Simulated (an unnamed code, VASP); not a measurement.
One calculation of CdClF, two programs

```
Cd F Cl
1.0
     3.66183    0.00000    0.00000
    -1.83091    3.17124    0.00000
     0.00000    0.00000   28.90162
Cd F Cl
1 1 1
Direct
  0.00000 0.00000 0.31817
  0.33333 0.66667 0.35007
  0.66667 0.33333 0.26596
```

Alike in both runs: task single point; functional PBE; k mesh 12 × 12 × 1; no spin polarisation.

|  | VASP | unnamed code |
| --- | --- | --- |
| version | VASP 6.6.1 | unnamed code |
| potentials or method | VASP PAW PBE potentials, release 64 (Cd, F, Cl) | plane waves, PAW |
| plane-wave cutoff (eV) | 520 | 420 |
| occupations | gaussian, width 0.01 eV | fixed |
| valence electrons in the cell | 26 | 34 |

```csv
,VASP,unnamed code,unnamed code less VASP
gap on the k mesh at the Fermi level (eV),3.19,3.21,+0.014
rms of the force components (eV/Å),0.129,0.103,-0.0259
```

Atom by atom the forces differ by 0.026 eV/Å (rms over components). VASP's potentials hold 26 valence electrons a cell and the unnamed code's 34, so a difference there can come from the potentials and not from the codes.

Cost of the runs:

|  | VASP | unnamed code |
| --- | --- | --- |
| wall time | not given | 10 s |
| run on | 1 core | 2 threads |
| processor | Intel Xeon Platinum 8259CL (Skylake/Cascade Lake) | Arm Neoverse V1 |
| launch command | `mpirun -np 1 vasp_std > vasp.out` | `dft run input.yaml --threads 2 --pin off --max-ram 2764MiB --backend cpu --events-out ev --progress --plain --runs-dir out` |

Each time is that of a single run on a host shared with other jobs, which can slow it. A time includes anything else that the run computed. The unnamed code was a development build. These times show the scale of the cost.
